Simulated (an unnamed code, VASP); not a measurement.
**One calculation of AlGa3N4, two programs**

File INCAR:

```
PREC = Accurate ; ENCUT = 1330
EDIFF = 1E-6 ; ISMEAR = 0
SIGMA = 0.05 ; LREAL = False
LASPH = True ; NELM = 120
ALGO = Normal ; ISIF = 2
LWAVE = False ; LCHARG = False
GGA = CA ; NBANDS = 41
GGA_COMPAT = False
```

File KPOINTS:

```
regular mesh
0
Gamma
  6 6 6
```

File POSCAR:

```
AlGa3N4
1.0
    4.3824846439      0.1549363258      0.1549363258
    0.1549363258      4.3824846439      0.1549363258
    0.1549363258      0.1549363258      4.3824846439
Al Ga N
1 3 4
Direct
    0.0000000000      0.0000000000      0.0000000000
    0.5000000000      0.5000000000      0.0000000000
    0.5000000000      0.0000000000      0.5000000000
    0.0000000000      0.5000000000      0.5000000000
    0.7548078379      0.7548078379      0.2451921621
    0.7548078379      0.2451921621      0.7548078379
    0.2451921621      0.7548078379      0.7548078379
    0.2451921621      0.2451921621      0.2451921621
```

Input for the unnamed code:

```yaml
crystal:
  lattice:
    - [4.3824846439, 0.1549363258, 0.1549363258]
    - [0.1549363258, 4.3824846439, 0.1549363258]
    - [0.1549363258, 0.1549363258, 4.3824846439]
  atoms:
    - { symbol: Al, position: [0.0, 0.0, 0.0] }
    - { symbol: Ga, position: [0.5, 0.5, 0.0] }
    - { symbol: Ga, position: [0.5, 0.0, 0.5] }
    - { symbol: Ga, position: [0.0, 0.5, 0.5] }
    - { symbol: "N", position: [0.7548078379, 0.7548078379, 0.2451921621] }
    - { symbol: "N", position: [0.7548078379, 0.2451921621, 0.7548078379] }
    - { symbol: "N", position: [0.2451921621, 0.7548078379, 0.7548078379] }
    - { symbol: "N", position: [0.2451921621, 0.2451921621, 0.2451921621] }
basis:
  ecutwfc: 520.0
kpoints:
  mp_grid: { grid: [6, 6, 6] }
hamiltonian:
  xc: lda
  pseudopotentials: { kind: paw, paw: { folder: soft_1 } }
scf:
  occupations: { method: gaussian, width: 0.05 }
output:
  forces: true
  stress: true
  eigenvalues: true
```

Change from the starting cell: equal engineering shear yz, xz and xy +0.0700, equal normal strain along x, y and z -0.0100.

Alike in both runs: task single point; functional LDA; k mesh 6 × 6 × 6; occupations gaussian, width 0.05 eV; no spin polarisation.

|  | VASP | unnamed code |
| --- | --- | --- |
| version | VASP 6.6.1 | unnamed code |
| potentials or method | VASP PAW LDA potentials, release 64 (Al, Ga_d, N_h) | scalar-relativistic, plane waves, PAW |
| plane-wave cutoff (eV) | 1330 | 520 |
| valence electrons in the cell | 62 | 62 |

|  | VASP | unnamed code | unnamed code less VASP |
| --- | --- | --- | --- |
| gap on the k mesh at the Fermi level (eV) | 2.25 | 2.25 | -0.003 |
| least direct gap on the mesh (eV) | 2.25 | 2.25 | -0.003 |
| pressure (GPa) | 11.7 | 10.6 | -1.11 |
| traceless stress, the component that is largest in VASP (GPa) | -15.12 | -14.90 | +0.214 |
| rms of the force components (eV/Å) | 0.539 | 0.513 | -0.0253 |

The unnamed code warns that its potentials were made for another functional, while VASP's fit it. LDA's correlation is that of Perdew and Zunger in VASP and of Perdew and Wang (1992) in the unnamed code. Atom by atom the forces differ by 0.027 eV/Å (rms over components).

Cost of the runs:

|  | unnamed code | VASP |
| --- | --- | --- |
| wall time | 6.9 s | not given |
| run on | 2 threads | 1 core |
| processor | Arm Neoverse V2 | Intel Xeon Platinum 8375C (Ice Lake) |
| launch command | `dft run input.yaml --threads 2 --pin off --max-ram 4096MiB --backend cpu --events-out ev --progress --plain --runs-dir out` | `mpirun -np 1 vasp_std > vasp.out` |

Each time is that of a single run on a host shared with other jobs, which can slow it. A run may also have computed things that aren't shown. The unnamed code was a development build.
